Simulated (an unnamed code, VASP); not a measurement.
## One calculation of Zr2Si, two programs

The input INCAR:

```
PREC     = Accurate       # precision mode
ENCUT    = 600            # plane-wave cutoff, eV
EDIFF    = 1E-6           # SCF threshold, eV
ISMEAR   = 0              # smearing method
SIGMA    = 0.1            # smearing width, eV
LREAL    = F              # projectors in reciprocal space
LASPH    = T              # aspherical terms in the spheres
NELM     = 60             # most SCF steps
ALGO     = Normal         # electronic algorithm
ISIF     = 3              # what is computed and relaxed
LWAVE    = F              # write WAVECAR
LCHARG   = F              # write CHGCAR
GGA      = PE             # functional
IBRION   = 2              # ionic algorithm
NSW      = 90             # ionic steps
EDIFFG   = -0.04          # ionic threshold
```

The input KPOINTS:

```
Automatic mesh
0
Gamma
  6 6 6
```

File POSCAR:

```
Zr2Si
1.0
    0.0000000000      2.9883396400      2.9883396400
    2.9883396400      0.0000000000      2.9883396400
    2.9883396400      2.9883396400      0.0000000000
Zr Si
2 1
Direct
    0.0000000000      0.0000000000      0.0000000000
    0.7500000000      0.7500000000      0.7500000000
    0.2500000000      0.2500000000      0.2500000000
```

Input for the unnamed code:

```yaml
crystal:
  lattice:
    - [0.0, 2.98833964, 2.98833964]
    - [2.98833964, 0.0, 2.98833964]
    - [2.98833964, 2.98833964, 0.0]
  atoms:
    - { symbol: Zr, position: [0.0, 0.0, 0.0] }
    - { symbol: Zr, position: [0.75, 0.75, 0.75] }
    - { symbol: Si, position: [0.25, 0.25, 0.25] }
basis:
  ecutwfc: 420
kpoints:
  mp_grid: { grid: [6, 6, 6] }
hamiltonian:
  xc: pbe
scf:
  occupations: { method: gaussian, width: 0.1 }
  lower_state_search: "off"
output:
  forces: true
  stress: true
  eigenvalues: true
relax:
  adjacent_minimum: "off"
  f_tol: 0.04
  max_steps: 70
  cell: { stress_tol: 0.4 }
```

Alike in both runs: task relaxation of cell and atoms; functional PBE; k mesh 6 × 6 × 6; occupations gaussian, width 0.1 eV; no spin polarisation.

```csv
,VASP,unnamed code
version,VASP 6.6.1,unnamed code
potentials or method,"VASP PAW PBE potentials, release 64 (Zr_sv, Si), cutoff 600 eV","scalar-relativistic, plane waves, PAW"
valence electrons in the cell,28,28
```

VASP gave:

```
gap on the k mesh at the Fermi level, each at its own relaxed structure (eV) : none
relaxed volume (Å³/atom)                                                     : 23.14
relaxed length of the cell vector where the two differ most (Å)              : 4.613
```

Task: Which values does the unnamed code return?

Result: gap on the k mesh at the Fermi level, each at its own relaxed structure (eV): none; relaxed volume (Å³/atom): 23.15; relaxed length of the cell vector where the two differ most (Å): 4.614.

A gap of «none» marks a metal or a gap that the smearing closes.

Noted on VASP's run: the volume moved by over 15 %.

Run times:

|  | unnamed code | VASP |
| --- | --- | --- |
| wall time | 17 s | not given |
| run on | 1 thread | 1 core |
| processor | Intel Xeon Platinum 8488C (Sapphire Rapids) | Intel Xeon 8259CL |
| launch command | `dft run input.yaml --threads 1 --pin off --max-ram 2560MiB --backend cpu --events-out ev --progress --plain --runs-dir out` | `mpirun -np 1 vasp_std > vasp.out` |

Each run was timed once on a shared host, so it is rough. The unnamed code's time covers its whole relaxation, of 7 steps. The unnamed code was a development build. These times show the scale of the cost.
